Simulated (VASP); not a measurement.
LaMgSi, 9 atoms in the cell. The typed cell holds 9 atoms: a = 7.337 Å, b = 7.323 Å, c = 4.451 Å, α = 89.31°, β = 90.23°, γ = 60.33°. 

| Quantity | Value |
| --- | --- |
| Program | VASP 6.6.1 |
| Task | single point |
| Functional | r2SCAN |
| Potentials or basis | VASP PAW PBE potentials, release 64 (Si, Mg, La) |
| Cutoff | 520 eV |
| k mesh | 3 × 3 × 4, shifted |
| Occupations | fermi-dirac, width 0.1 eV |
| Spin | no spin polarisation |
| Dipole correction | no |
| Further INCAR settings | ALGO = Normal; EDIFF = 1e-06; NBANDS = 36 |

Potentials or basis: VASP PAW PBE potentials, release 64 (Si, Mg, La).

Launch:

```console
$ cat potpaw_PBE.64/Si/POTCAR potpaw_PBE.64/Mg/POTCAR potpaw_PBE.64/La/POTCAR > POTCAR
$ cp INCAR.step1 INCAR
$ mpirun -np 1 vasp_std > vasp.out
$ cp INCAR.step2 INCAR
$ mpirun -np 1 vasp_std > vasp.out
```

Hardware: 1 thread of Intel(R) Xeon(R) Platinum 8488C (Sapphire Rapids) (shared host).

Estimate the wall time of this run.

Wall time 16 min on 1 thread of Intel(R) Xeon(R) Platinum 8488C (Sapphire Rapids), on a shared host, peak memory 0.44 GiB. Counts: k points 19.
